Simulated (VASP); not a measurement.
# Ge6Cl in VASP: further runs, part 2 of 3

VASP 6.6.1. The steps go on from the part before.

## 3. Single point, PBE

Contents of INCAR:

```
SYSTEM = Ge6Cl
PREC     = Accurate       ! precision mode
ENCUT    = 520            ! plane-wave cutoff, eV
EDIFF    = 1E-6           ! SCF threshold, eV
ISMEAR   = 0              ! smearing method
SIGMA    = 0.1            ! smearing width, eV
LREAL    = .False.        ! projectors in reciprocal space
LASPH    = .True.         ! aspherical terms in the spheres
NELM     = 60             ! most SCF steps
ALGO     = Normal         ! electronic algorithm
ISIF     = 2              ! what is computed and relaxed
LWAVE    = .False.        ! write WAVECAR
LCHARG   = .True.         ! write CHGCAR
LDIPOL   = .True.       
IDIPOL   = 3            
DIPOL    = 0.5 0.5 0.337
GGA      = PE             ! functional
LELF     = .True.         ! ELF
LVHAR    = .True.       
LVACPOTAV= .True.       
NBANDS   = 54             ! bands
```

Contents of KPOINTS:

```
Automatic mesh
0
Gamma
  7 5 1
  0 0 0
```

Contents of POSCAR:

```
Ge6Cl
1.0
    4.0740542216      0.0000000000      0.0000000000
    0.0000000000      5.7615827340      0.0000000000
    0.0000000000      0.0000000000     19.5242196567
Ge Cl
6 1
Direct
    0.5000000000      0.0000000000      0.2048737450
    0.0000000000      0.2500000000      0.2048737450
    0.0000000000      0.5005156580      0.3087424243
    0.5000000000      0.7494843420      0.3087424243
    0.5000000000      0.0069199668      0.4109879830
    0.0000000000      0.2430800332      0.4109879830
    0.5000000000      0.3402533001      0.5124568741
```

Potentials or basis: VASP PAW PBE potentials, release 64 (Ge_d, Cl).

Started as:

```bash
> cat potpaw_PBE.64/Ge_d/POTCAR potpaw_PBE.64/Cl/POTCAR > POTCAR
> mpirun -np 1 vasp_std > vasp.out
```

OUTCAR:

```text
SYSTEM = Ge6Cl
   PREC = Accurate
   ENCUT = 520
   EDIFF = 1E-6
   ISMEAR = 0
   LREAL = .False.
   LASPH = .True.
   NELM = 60
   ISIF = 2
   GGA = PE

 ion  position               nearest neighbor table
   1  0.500  0.000  0.205-   4 2.49   2 2.49   2 2.49
   2  0.000  0.250  0.205-   3 2.49   1 2.49   1 2.49
   3  0.000  0.501  0.309-   6 2.49   2 2.49   4 2.49   4 2.49
   4  0.500  0.749  0.309-   5 2.49   1 2.49   3 2.49   3 2.49
   5  0.500  0.007  0.411-   6 2.45   6 2.45   4 2.49   7 2.76
   6  0.000  0.243  0.411-   5 2.45   5 2.45   3 2.49
   7  0.500  0.340  0.512-   5 2.76

  LATTYP: Found a simple orthorhombic cell.
 ALAT       =     4.0740542216
 B/A-ratio  =     1.4142135624
 C/A-ratio  =     4.7923318136

  Lattice vectors:

 A1 = (   4.0740542216,   0.0000000000,   0.0000000000)
 A2 = (   0.0000000000,   5.7615827340,   0.0000000000)
 A3 = (   0.0000000000,   0.0000000000,  19.5242196567)

Analysis of symmetry for initial positions (statically):
=====================================================================
 Subroutine PRICEL returns:
 Original cell was already a primitive cell.

 Routine SETGRP: Setting up the symmetry group for a
 simple orthorhombic supercell.

 Subroutine GETGRP returns: Found  2 space group operations
 (whereof  2 operations were pure point group operations)
 out of a pool of  8 trial point group operations.

The static configuration has the point symmetry C_1h.

Analysis of symmetry for dynamics (positions and initial velocities):
=====================================================================
 Subroutine PRICEL returns:
 Original cell was already a primitive cell.

 Routine SETGRP: Setting up the symmetry group for a
 simple orthorhombic supercell.

 Subroutine GETGRP returns: Found  2 space group operations
 (whereof  2 operations were pure point group operations)
 out of a pool of  8 trial point group operations.

The dynamic configuration has the point symmetry C_1h.

 Subroutine INISYM returns: Found  2 space group operations
 (whereof  2 operations are pure point group operations),
 and found     1 'primitive' translations

----------------------------------------------------------------------------------------

                                     Primitive cell

  volume of cell :     458.2920

  direct lattice vectors                    reciprocal lattice vectors
     4.074054222  0.000000000  0.000000000     0.245455742  0.000000000  0.000000000
     0.000000000  5.761582734  0.000000000     0.000000000  0.173563419  0.000000000
     0.000000000  0.000000000 19.524219657     0.000000000  0.000000000  0.051218436

  length of vectors
     4.074054222  5.761582734 19.524219657     0.245455742  0.173563419  0.051218436

  position of ions in fractional coordinates (direct lattice)
     0.500000000  0.000000000  0.204873745
     0.000000000  0.250000000  0.204873745
     0.000000000  0.500515658  0.308742424
     0.500000000  0.749484342  0.308742424
     0.500000000  0.006919967  0.410987983
     0.000000000  0.243080033  0.410987983
     0.500000000  0.340253300  0.512456874

  ion indices of the primitive-cell ions
   primitive index   ion index
[... 45 lines left out ...]
  0.142857  0.400000  0.000000      4.000000
  0.285714  0.400000  0.000000      4.000000
  0.428571  0.400000  0.000000      4.000000
   k-points           NKPTS =     12   k-points in BZ     NKDIM =     12   number of bands    NBANDS=     54
   number of dos      NEDOS =    301   number of ions     NIONS =      7
   total plane-waves  NPLWV = 216000
   dimension x,y,z NGX =    30 NGY =   48 NGZ =  150
   dimension x,y,z NGXF=    60 NGYF=   96 NGZF=  300
   ions per type =               6   1
   NGX,Y,Z   is equivalent  to a cutoff of  12.24, 13.85, 12.77 a.u.
   NGXF,Y,Z  is equivalent  to a cutoff of  24.48, 27.70, 25.54 a.u.
 SYSTEM =  Ge6Cl
   PREC   = accura    normal or accurate (medium, high low for compatibility)
   ISTART =      0    job   : 0-new  1-cont  2-samecut
   ICHARG =      2    charge: 1-file 2-atom 10-const
   ISPIN  =      1    spin polarized calculation?
   LNONCOLLINEAR =      F non collinear calculations
   LSORBIT =      F    spin-orbit coupling
   LASPH  =      T    aspherical Exc in radial PAW
   ENCUT  =  520.0 eV  38.22 Ry    6.18 a.u.   7.58 10.71 36.30*2*pi/ulx,y,z
   NELM   =     60;   NELMIN=  2; NELMDL= -5     # of ELM steps
   EDIFF  = 0.1E-05   stopping-criterion for ELM
   LREAL  =      F    real-space projection
   EDIFFG = 0.1E-04   stopping-criterion for IOM
   NSW    =      0    number of steps for IOM
   IBRION =     -1    ionic relax: 0-MD 1-quasi-New 2-CG
   NFREE  =      0    steps in history (QN), initial steepest desc. (CG)
   ISIF   =      2    stress and relaxation
   ISYM   =      2    0-nonsym 1-usesym 2-fastsym
   POTIM  = 0.5000    time-step for ionic-motion
   TEBEG  =    0.0;   TEEND  =   0.0 temperature during run
   PSTRESS=    0.0 pullay stress
   NELECT =      91.0000    total number of electrons
   NUPDOWN=      -1.0000    fix difference up-down
   EMIN   =  10.00;   EMAX   =-10.00  energy-range for DOS
   EFERMI =   0.00;   METHOD = LEGACY
   ISMEAR =     0;   SIGMA  =   0.10  broadening in eV -4-tet -1-fermi 0-gaus
   EFERMI_NEDOS =   21; number of points for ismear=-14 and -15
   IALGO  =     38    algorithm
   IMIX   =      4    mixing-type and parameters
     AMIX     =   0.40;   BMIX     =  1.00
     AMIX_MAG =   1.60;   BMIX_MAG =  1.00
  volume/ion in A,a.u.               =      65.47       441.82
  Fermi-wavevector in a.u.,A,eV,Ry     =   0.955083  1.804846 12.411015  0.912184
  Thomas-Fermi vector in A             =   2.083889
   LORBIT       =      0    0 simple, 1 ext, 2 COOP (PROOUT), +10 PAW based schemes
   GGA     = PE    functional components
   LHFCALC =     F    Hartree Fock is set to
   AEXX    =    0.0000 exact exchange contribution
   IVDW    =     0    specifies the selected vdW correction
   LEPSILON=     F    determine dielectric tensor
   LRPA    =     F    only Hartree local field effects (RPA)
 non-spin polarized calculation
 Gauss-broadening in eV      SIGMA  =   0.10
  energy-cutoff  :      520.00
  volume of cell :      458.29
 maximum number of plane-waves:     12387
   NGX = 15   NGY = 21   NGZ = 73

 dipolmoment           0.000000      0.000000     -0.034035 electrons x Angstroem

 number of electron      90.9999935 magnetization

 dipolmoment           0.000000      0.000000      0.236471 electrons x Angstroem

 Free energy of the ion-electron system (eV)
  ---------------------------------------------------
  ext. energy  EPLUGINS =         0.00000000
  ---------------------------------------------------
  free energy    TOTEN  =       -26.65403477 eV

  energy without entropy =      -26.64214579  energy(sigma->0) =      -26.64809028

 E-fermi :  -2.0526     XC(G=0):  -4.2683

 val. band max:       -2.1537555476   @ k =   0.4286   0.4000   0.0000
 cond. band min:      -2.0475735440   @ k =   0.0000   0.4000   0.0000
 fundamental gap:      0.1061820037
 Fermi energy:        -2.0525699172

 k-point     1 :       0.0000    0.0000    0.0000
  band No.  band energies     occupation
      1     -26.8212      2.00000
      2     -26.8068      2.00000
      3     -26.7862      2.00000
      4     -26.7305      2.00000
      5     -26.7082      2.00000
      6     -26.6129      2.00000
[... 673 lines left out ...]
     53       2.8711      0.00000
     54       3.2640      0.00000

------------------------ aborting loop because EDIFF is reached ----------------------------------------

  FORCE on cell =-STRESS in cart. coord.  units (eV):
  Direction    XX          YY          ZZ          XY          YZ          ZX
  --------------------------------------------------------------------------------------
  -------------------------------------------------------------------------------------
  Total        0.4126123      1.3255059     -0.1258453      0.0000000      0.0381461      0.0000000
  in kB        1.4424822      4.6339353     -0.4399520      0.0000000      0.1333577      0.0000000
  external PRESSURE =       1.8788219 kB  Pullay stress =       0.0000000 kB

 VOLUME and BASIS-vectors are now :
 -----------------------------------------------------------------------------
  energy-cutoff  :      520.00
  volume of cell :      458.29
      direct lattice vectors                 reciprocal lattice vectors
     4.074054222  0.000000000  0.000000000     0.245455742  0.000000000  0.000000000
     0.000000000  5.761582734  0.000000000     0.000000000  0.173563419  0.000000000
     0.000000000  0.000000000 19.524219657     0.000000000  0.000000000  0.051218436

 POSITION                                       TOTAL-FORCE (eV/Angst)
 -----------------------------------------------------------------------------------
      2.03703      0.00000      4.00000         0.000000      0.168868      0.339879
      0.00000      1.44040      4.00000         0.000000     -0.015281     -0.128733
      0.00000      2.88376      6.02795         0.000000     -0.073056     -0.285695
      2.03703      4.31822      6.02795         0.000000     -0.123869     -0.075651
      2.03703      0.03987      8.02422         0.000000      0.013002     -0.067248
      0.00000      1.40053      8.02422         0.000000     -0.102828      0.195200
      2.03703      1.96040     10.00532         0.000000      0.133164      0.022248
 -----------------------------------------------------------------------------------
    total drift:                                0.000000      0.000140     -0.002794

  FREE ENERGIE OF THE ION-ELECTRON SYSTEM (eV)
  ---------------------------------------------------
  free  energy   TOTEN  =       -26.6540347668 eV

  energy  without entropy=      -26.6421457909  energy(sigma->0) =      -26.64809028

 vacuum level on the upper side and lower side of the slab         4.306         2.483
```

It took 25 min on 1 thread of AMD EPYC 7R43 (Zen 3), shared host; peak memory 0.57 GiB.

Results:

```
Free energy            : -26.6540 eV
Largest force          : 0.380 eV/Å
Band gap on the k mesh : zero (an odd number of electrons rules out a gap without spin polarisation)
```

Forces on the atoms (eV/Å):
```
Ge   0.000  0.169  0.340
Ge   0.000 -0.015 -0.129
Ge   0.000 -0.073 -0.286
Ge   0.000 -0.124 -0.076
Ge   0.000  0.013 -0.067
Ge   0.000 -0.103  0.195
Cl   0.000  0.133  0.022
```

Levels at points of the mesh, in eV from the Fermi level:
```csv
k point,band 43,band 44,band 45,band 46,band 47,band 48
"(0.00, 0.00, 0.00)",-1.60,-0.73,-0.11,0.06,0.60,1.56
```

Caveat: an odd number of electrons without spin polarisation forces a metal; a magnetic or distorted state may lie lower.

(Part 2 of 3 ends here.)

The gap in the log of VASP goes by the Fermi energy; the results here count the filled bands.